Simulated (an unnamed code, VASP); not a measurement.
**One calculation of AlZnC2N2, two programs**

```xyz
6
Lattice="3.0964 0.0000 0.0000 -1.5482 2.6816 0.0000 0.0000 0.0000 9.8796" Properties=species:S:1:pos:R:3 pbc="T T T"
Al    0.0000    0.0000    4.9398
Zn    0.0000    0.0000    0.0000
C     0.0000    0.0000    8.0194
C     0.0000    0.0000    1.8601
N     0.0000    0.0000    6.8464
N     0.0000    0.0000    3.0331
```

Alike in both runs: functional PBE; k mesh 12 × 12 × 4; occupations gaussian, width 0.1 eV; no spin polarisation.

The unnamed code relaxed the structure, and its values are those at the end. VASP's run is a single point on that final structure, the one shown.

```csv
,VASP,unnamed code
version,VASP 6.6.1,unnamed code
potentials or method,"VASP PAW PBE potentials, release 64 (Al, Zn, C, N)","scalar-relativistic, plane waves, PAW"
plane-wave cutoff (eV),520,420
valence electrons in the cell,33,33
```

|  | VASP | unnamed code | unnamed code less VASP |
| --- | --- | --- | --- |
| gap on the k mesh at the Fermi level (eV) | none | none | - |
| pressure (GPa) | 0.5 | 0.0 | -0.53 |
| rms of the force components (eV/Å) | 0.156 | 0.002 | -0.1542 |

A gap of «none» marks a metal or a gap that the smearing closes.

Noted on VASP's run: the standard files for N, O and F lose accuracy on very short bonds.

Run times:

- unnamed code: 24 s of wall time on 1 thread of an AMD EPYC 7B13 (Zen 3), started by `dft run input.yaml --threads 1 --pin off --max-ram 2560MiB --backend cpu --events-out ev --progress --plain --runs-dir out`.

Each run was timed once on a shared host, so it is rough. The unnamed code's time covers its whole relaxation, of 5 steps. The unnamed code was a development build. These times show the scale of the cost.
